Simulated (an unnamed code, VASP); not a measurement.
Rb2BaWS4: VASP beside the unnamed code

```
Rb Ba W S
1.0
     5.54400    0.00000    0.00000
     0.00000    5.54400    0.00000
     0.00000    0.00000    8.44182
Rb Ba W S
2 1 1 4
Direct
  0.50000 0.50000 0.25000
  0.50000 0.50000 0.75000
  0.00000 0.00000 0.00000
  0.00000 0.00000 0.50000
  0.50000 0.00000 0.00000
  0.00000 0.50000 0.00000
  0.50000 0.00000 0.50000
  0.00000 0.50000 0.50000
```

Alike in both runs: task single point; functional PBE; k mesh 4 × 4 × 2; occupations gaussian, width 0.1 eV; collinear spin.

|  | VASP | unnamed code |
| --- | --- | --- |
| version | VASP 6.6.1 | unnamed code |
| potentials or method | VASP PAW PBE potentials, release 64 (Rb_sv, Ba_sv, W_sv, S) | scalar-relativistic, plane waves, PAW |
| plane-wave cutoff (eV) | 520 | 420 |
| valence electrons in the cell | 66 | 66 |

The unnamed code gave:

```
gap on the k mesh at the Fermi level (eV)                     : none
pressure (GPa)                                                : -2.6
traceless stress, the component that is largest in VASP (GPa) : 4.10
rms of the force components (eV/Å)                            : 0.004
net moment per atom (μB)                                      : 0.39
size of the moment on the site where the two differ most (μB) : 2.29
```

Problem. Which values does VASP return?

Solution. gap on the k mesh at the Fermi level (eV): none; pressure (GPa): -2.2; traceless stress, the component that is largest in VASP (GPa): 3.75; rms of the force components (eV/Å): 0.004; net moment per atom (μB): 0.39; size of the moment on the site where the two differ most (μB): 2.49.

Site moments also hang on the region over which each program counts them. Atom by atom the forces differ by 0.000 eV/Å (rms over components). A gap of «none» marks a metal or a gap that the smearing closes. The unnamed code's warnings: no starting moments.

The k mesh is coarse, so the values compare programs but aren't converged. Neither program's run includes spin-orbit coupling.

Run times:

|  | VASP | unnamed code |
| --- | --- | --- |
| wall time | not given | 37 s |
| run on | 1 core | 1 thread |
| processor | AMD EPYC 7R13 (Zen 3) | Intel Xeon at 2.7 GHz |
| launch command | `mpirun -np 1 vasp_std > vasp.out` | `dft run input.yaml --threads 1 --pin off --max-ram 2560MiB --backend cpu --events-out ev --progress --plain --runs-dir out` |

Each run was timed once on a shared host, so it is rough. A run may also have computed things that aren't shown. The unnamed code was a development build. These times show the scale of the cost.
